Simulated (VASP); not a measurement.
# TePb (Fm-3m) in VASP: notebook

The runs below take TePb through single point, with PBE.

Program: VASP 6.6.1. These are calculated values, not measurements. Logs are shortened: lines on timing, memory, paths and dates and some standing lists are left out, and cuts for length are marked.

## (1) The cell of the first run

It takes space group Fm-3m (No. 225, cubic). The conventional cell has a = 6.438 Å, b = 6.438 Å, c = 6.438 Å, α = 90.00°, β = 90.00°, γ = 90.00°. Within 4.2 Å of Pb (site symmetry m-3m) lie 6 Te at 3.22 Å. Te (site symmetry m-3m) has 6 Pb at 3.22 Å within 4.2 Å.

## (2) Single point, PBE

Input file INCAR:

```
SYSTEM = TePb
PREC = Accurate
ENCUT = 500
EDIFF = 1E-6
ISMEAR = -1
SIGMA = 0.1
LREAL = .FALSE.
LASPH = .TRUE.
NELM = 120
ALGO = Normal
ISIF = 2
LWAVE = .FALSE.
LCHARG = .FALSE.
GGA = PE
NBANDS = 17
GGA_COMPAT = .FALSE.
```

Input file KPOINTS:

```
Automatic mesh
0
G
  6 6 6
  0 0 0
```

Input file POSCAR:

```
TePb
1.0
    0.0000000000      3.2191972437      3.2191972437
    3.2191972437      0.0000000000      3.2191972437
    3.2191972437      3.2191972437      0.0000000000
Pb Te
1 1
Direct
    0.0000000000      0.0000000000      0.0000000000
    0.5000000000      0.5000000000      0.5000000000
```

Potentials or basis: VASP PAW PBE potentials, release 64 (Pb_d, Te).

On the command line:

```bash
cat potpaw_PBE.64/Pb_d/POTCAR potpaw_PBE.64/Te/POTCAR > POTCAR
mpirun -np 1 vasp_std > vasp.out
```

OUTCAR:

```text
SYSTEM = TePb
   PREC = Accurate
   ENCUT = 500
   EDIFF = 1E-6
   ISMEAR = -1
   LREAL = .FALSE.
   LASPH = .TRUE.
   NELM = 120
   ISIF = 2
   GGA = PE

 ion  position               nearest neighbor table
   1  0.000  0.000  0.000-   2 3.22   2 3.22   2 3.22   2 3.22   2 3.22   2 3.22
   2  0.500  0.500  0.500-   1 3.22   1 3.22   1 3.22   1 3.22   1 3.22   1 3.22

  LATTYP: Found a face centered cubic cell.
 ALAT       =     6.4383944874

  Lattice vectors:

 A1 = (   0.0000000000,   3.2191972437,   3.2191972437)
 A2 = (   3.2191972437,   0.0000000000,   3.2191972437)
 A3 = (   3.2191972437,   3.2191972437,   0.0000000000)

Analysis of symmetry for initial positions (statically):
=====================================================================
 Subroutine PRICEL returns:
 Original cell was already a primitive cell.

 Routine SETGRP: Setting up the symmetry group for a
 face centered cubic supercell.

 Subroutine GETGRP returns: Found 48 space group operations
 (whereof 48 operations were pure point group operations)
 out of a pool of 48 trial point group operations.

The static configuration has the point symmetry O_h .

Analysis of symmetry for dynamics (positions and initial velocities):
=====================================================================
 Subroutine PRICEL returns:
 Original cell was already a primitive cell.

 Routine SETGRP: Setting up the symmetry group for a
 face centered cubic supercell.

 Subroutine GETGRP returns: Found 48 space group operations
 (whereof 48 operations were pure point group operations)
 out of a pool of 48 trial point group operations.

The dynamic configuration has the point symmetry O_h .

 Subroutine INISYM returns: Found 48 space group operations
 (whereof 48 operations are pure point group operations),
 and found     1 'primitive' translations

----------------------------------------------------------------------------------------

                                     Primitive cell

  volume of cell :      66.7226

  direct lattice vectors                    reciprocal lattice vectors
     0.000000000  3.219197244  3.219197244    -0.155318224  0.155318224  0.155318224
     3.219197244  0.000000000  3.219197244     0.155318224 -0.155318224  0.155318224
     3.219197244  3.219197244  0.000000000     0.155318224  0.155318224 -0.155318224

  length of vectors
     4.552632402  4.552632402  4.552632402     0.269019056  0.269019056  0.269019056

  position of ions in fractional coordinates (direct lattice)
     0.000000000  0.000000000  0.000000000
     0.500000000  0.500000000  0.500000000

  ion indices of the primitive-cell ions
   primitive index   ion index
                 1           1
                 2           2

----------------------------------------------------------------------------------------

 KPOINTS: Automatic mesh

Automatic generation of k-mesh.
 Grid dimensions read from file:
 generate k-points for:    6    6    6

 Generating k-lattice:

  Cartesian coordinates                     Fractional coordinates (reciprocal lattice)
    -0.025886371  0.025886371  0.025886371     0.166666667  0.000000000  0.000000000
     0.025886371 -0.025886371  0.025886371     0.000000000  0.166666667  0.000000000
     0.025886371  0.025886371 -0.025886371     0.000000000  0.000000000  0.166666667

  Length of vectors
     0.044836509  0.044836509  0.044836509

  Shift w.r.t. Gamma in fractional coordinates (k-lattice)
     0.000000000  0.000000000  0.000000000

 Subroutine IBZKPT returns following result:
 ===========================================

 Found     16 irreducible k-points:

 Following reciprocal coordinates:
            Coordinates               Weight
  0.000000  0.000000  0.000000      1.000000
  0.166667  0.000000  0.000000      8.000000
  0.333333  0.000000  0.000000      8.000000
  0.500000  0.000000  0.000000      4.000000
  0.166667  0.166667  0.000000      6.000000
  0.333333  0.166667  0.000000     24.000000
[... 8 lines left out ...]
 -0.333333  0.333333  0.166667     24.000000
 -0.333333  0.500000  0.166667     12.000000
   k-points           NKPTS =     16   k-points in BZ     NKDIM =     16   number of bands    NBANDS=     17
   number of dos      NEDOS =    301   number of ions     NIONS =      2
   total plane-waves  NPLWV =  46656
   dimension x,y,z NGX =    36 NGY =   36 NGZ =   36
   dimension x,y,z NGXF=    72 NGYF=   72 NGZF=   72
   ions per type =               1   1
   NGX,Y,Z   is equivalent  to a cutoff of  13.15, 13.15, 13.15 a.u.
   NGXF,Y,Z  is equivalent  to a cutoff of  26.29, 26.29, 26.29 a.u.
 SYSTEM =  TePb
   PREC   = accura    normal or accurate (medium, high low for compatibility)
   ISTART =      0    job   : 0-new  1-cont  2-samecut
   ICHARG =      2    charge: 1-file 2-atom 10-const
   ISPIN  =      1    spin polarized calculation?
   LNONCOLLINEAR =      F non collinear calculations
   LSORBIT =      F    spin-orbit coupling
   LASPH  =      T    aspherical Exc in radial PAW
   ENCUT  =  500.0 eV  36.75 Ry    6.06 a.u.   8.30  8.30  8.30*2*pi/ulx,y,z
   NELM   =    120;   NELMIN=  2; NELMDL= -5     # of ELM steps
   EDIFF  = 0.1E-05   stopping-criterion for ELM
   LREAL  =      F    real-space projection
   EDIFFG = 0.1E-04   stopping-criterion for IOM
   NSW    =      0    number of steps for IOM
   IBRION =     -1    ionic relax: 0-MD 1-quasi-New 2-CG
   NFREE  =      0    steps in history (QN), initial steepest desc. (CG)
   ISIF   =      2    stress and relaxation
   ISYM   =      2    0-nonsym 1-usesym 2-fastsym
   POTIM  = 0.5000    time-step for ionic-motion
   TEBEG  =    0.0;   TEEND  =   0.0 temperature during run
   PSTRESS=    0.0 pullay stress
   NELECT =      20.0000    total number of electrons
   NUPDOWN=      -1.0000    fix difference up-down
   EMIN   =  10.00;   EMAX   =-10.00  energy-range for DOS
   EFERMI =   0.00;   METHOD = LEGACY
   ISMEAR =    -1;   SIGMA  =   0.10  broadening in eV -4-tet -1-fermi 0-gaus
   EFERMI_NEDOS =   21; number of points for ismear=-14 and -15
   IALGO  =     38    algorithm
   IMIX   =      4    mixing-type and parameters
     AMIX     =   0.40;   BMIX     =  1.00
     AMIX_MAG =   1.60;   BMIX_MAG =  1.00
  volume/ion in A,a.u.               =      33.36       225.13
  Fermi-wavevector in a.u.,A,eV,Ry     =   1.095622  2.070425 16.332252  1.200387
  Thomas-Fermi vector in A             =   2.231949
   LORBIT       =      0    0 simple, 1 ext, 2 COOP (PROOUT), +10 PAW based schemes
   GGA     = PE    functional components
   LHFCALC =     F    Hartree Fock is set to
   AEXX    =    0.0000 exact exchange contribution
   IVDW    =     0    specifies the selected vdW correction
   LEPSILON=     F    determine dielectric tensor
   LRPA    =     F    only Hartree local field effects (RPA)
 non-spin polarized calculation
  energy-cutoff  :      500.00
  volume of cell :       66.72
 maximum number of plane-waves:      1711
 NGX is ok and might be reduce to    36

 number of electron      20.0000001 magnetization

 Free energy of the ion-electron system (eV)
  ---------------------------------------------------
  ext. energy  EPLUGINS =         0.00000000
  ---------------------------------------------------
  free energy    TOTEN  =        -7.49131610 eV

  energy without entropy =       -7.48999017  energy(sigma->0) =       -7.49065314

 E-fermi :   6.1481     XC(G=0):  -9.3506

 val. band max:        5.7710720309   @ k =   0.5000   0.0000   0.0000
 cond. band min:       6.4822999006   @ k =   0.5000   0.0000   0.0000
 fundamental gap:      0.7112278697
 Fermi energy:         6.1481044157

 k-point     1 :       0.0000    0.0000    0.0000
  band No.  band energies     occupation
      1     -10.9734      2.00000
      2     -10.9734      2.00000
      3     -10.9632      2.00000
      4     -10.9632      2.00000
      5     -10.9632      2.00000
      6      -6.3438      2.00000
[... 9 lines left out ...]
     16      11.5374      0.00000
     17      13.0909      0.00000

 k-point     2 :       0.1667    0.0000    0.0000
  band No.  band energies     occupation
      1     -10.9769      2.00000
      2     -10.9769      2.00000
      3     -10.9626      2.00000
      4     -10.9592      2.00000
      5     -10.9592      2.00000
      6      -6.1036      2.00000
[... 9 lines left out ...]
     16      12.0489      0.00000
     17      14.7758      0.00000

 k-point     3 :       0.3333    0.0000    0.0000
  band No.  band energies     occupation
      1     -10.9849      2.00000
      2     -10.9849      2.00000
      3     -10.9614      2.00000
      4     -10.9499      2.00000
      5     -10.9499      2.00000
      6      -5.4463      2.00000
[... 9 lines left out ...]
     16      13.4160      0.00000
     17      16.8372      0.00000

 k-point     4 :       0.5000    0.0000    0.0000
  band No.  band energies     occupation
      1     -10.9891      2.00000
      2     -10.9891      2.00000
      3     -10.9609      2.00000
      4     -10.9451      2.00000
      5     -10.9451      2.00000
      6      -4.8796      2.00000
[... 9 lines left out ...]
     16      15.0042      0.00000
     17      15.0380      0.00000
[... 183 lines left out ...]
      1     -11.0085      2.00000
      2     -10.9753      2.00000
      3     -10.9631      2.00000
      4     -10.9472      2.00000
      5     -10.9435      2.00000
      6      -4.9657      2.00000
[... 9 lines left out ...]
     16      14.8273      0.00000
     17      15.3390      0.00000

 k-point    15 :      -0.3333    0.3333    0.1667
  band No.  band energies     occupation
      1     -11.0119      2.00000
      2     -10.9784      2.00000
      3     -10.9558      2.00000
      4     -10.9533      2.00000
      5     -10.9397      2.00000
      6      -4.5733      2.00000
[... 9 lines left out ...]
     16      16.0328      0.00000
     17      16.2227      0.00000

 k-point    16 :      -0.3333    0.5000    0.1667
  band No.  band energies     occupation
      1     -11.0257      2.00000
      2     -10.9709      2.00000
      3     -10.9647      2.00000
      4     -10.9459      2.00000
      5     -10.9360      2.00000
      6      -4.5037      2.00000
[... 9 lines left out ...]
     16      16.5243      0.00000
     17      17.3450      0.00000

------------------------ aborting loop because EDIFF is reached ----------------------------------------

  FORCE on cell =-STRESS in cart. coord.  units (eV):
  Direction    XX          YY          ZZ          XY          YZ          ZX
  --------------------------------------------------------------------------------------
  -------------------------------------------------------------------------------------
  Total        1.0913625      1.0913625      1.0913625      0.0000000      0.0000000      0.0000000
  in kB       26.2063683     26.2063683     26.2063683      0.0000000      0.0000000      0.0000000
  external PRESSURE =      26.2063683 kB  Pullay stress =       0.0000000 kB

 VOLUME and BASIS-vectors are now :
 -----------------------------------------------------------------------------
  energy-cutoff  :      500.00
  volume of cell :       66.72
      direct lattice vectors                 reciprocal lattice vectors
     0.000000000  3.219197244  3.219197244    -0.155318224  0.155318224  0.155318224
     3.219197244  0.000000000  3.219197244     0.155318224 -0.155318224  0.155318224
     3.219197244  3.219197244  0.000000000     0.155318224  0.155318224 -0.155318224

 POSITION                                       TOTAL-FORCE (eV/Angst)
 -----------------------------------------------------------------------------------
      0.00000      0.00000      0.00000         0.000000     -0.000000      0.000000
      3.21920      3.21920      3.21920        -0.000000      0.000000     -0.000000
 -----------------------------------------------------------------------------------
    total drift:                               -0.000000      0.000000      0.000000

  FREE ENERGIE OF THE ION-ELECTRON SYSTEM (eV)
  ---------------------------------------------------
  free  energy   TOTEN  =        -7.4913161031 eV

  energy  without entropy=       -7.4899901731  energy(sigma->0) =       -7.49065314
```

Wall time 17 s (1 thread of Intel Xeon (Emerald Rapids), shared host); peak memory 0.2 GiB.

Results:

* Free energy: -7.4913 eV
* Pressure: 2.6 GPa
* Band gap on the k mesh: 0.71 eV

Levels at points of the mesh, in eV from the valence-band top:
| k point | band 6 | band 7 | band 8 | band 9 | band 10 | band 11 | band 12 | band 13 | band 14 | band 15 |
| --- | --- | --- | --- | --- | --- | --- | --- | --- | --- | --- |
| (0.00, 0.00, 0.00) | -12.11 | -5.57 | -1.39 | -1.39 | -1.39 | 4.09 | 4.09 | 4.09 | 5.77 | 5.77 |
| (0.50, 0.00, 0.00) | -10.65 | -8.65 | -0.93 | -0.93 | 0.00 | 0.71 | 1.24 | 1.24 | 8.40 | 9.23 |
| (0.50, 0.50, 0.00) | -10.39 | -7.31 | -4.59 | -2.87 | -2.87 | 3.24 | 5.51 | 5.51 | 6.77 | 10.12 |

Caveat: spin-orbit coupling is left out, which moves the levels of the heavy elements.

## (3) Single point, PBE, non-collinear spin, zero start, spin-orbit coupling

Input file INCAR:

```
  ALGO = Normal
  EDIFF = 1E-6
  ENCUT = 500
  GGA = PE
  GGA_COMPAT = False
  ISIF = 2
  ISMEAR = -1
  LASPH = True
  LCHARG = False
  LORBIT = 11
  LORBMOM = True
  LREAL = False
  LSORBIT = True
  LWAVE = False
  MAGMOM = 0 0 0 0 0 0
  NBANDS = 32
  NELM = 200
  PREC = Accurate
  SIGMA = 0.1
```

Input file KPOINTS:

```
k-points
0
Gamma
  6 6 6
```

POSCAR is that of step 2.

Potentials or basis: VASP PAW PBE potentials, release 64 (Pb_d, Te).

On the command line:

```bash
cat potpaw_PBE.64/Pb_d/POTCAR potpaw_PBE.64/Te/POTCAR > POTCAR
mpirun -np 1 vasp_ncl > vasp.out
```

Run time: 81 s. Hardware: 1 thread of Intel Xeon 8481C, shared host; peak memory 0.4 GiB.

The run converged. Its results:

- Free energy: -8.0218 eV
- Pressure: 2.5 GPa
- Net moment: 0.00 μB per cell
- Valence electrons inside the program's atomic spheres: Pb 11.90; Te 3.39

Moments on the atoms (μB; x, y, z):
```
Pb  0.00 0.00 0.00
Te  0.00 0.00 0.00
```
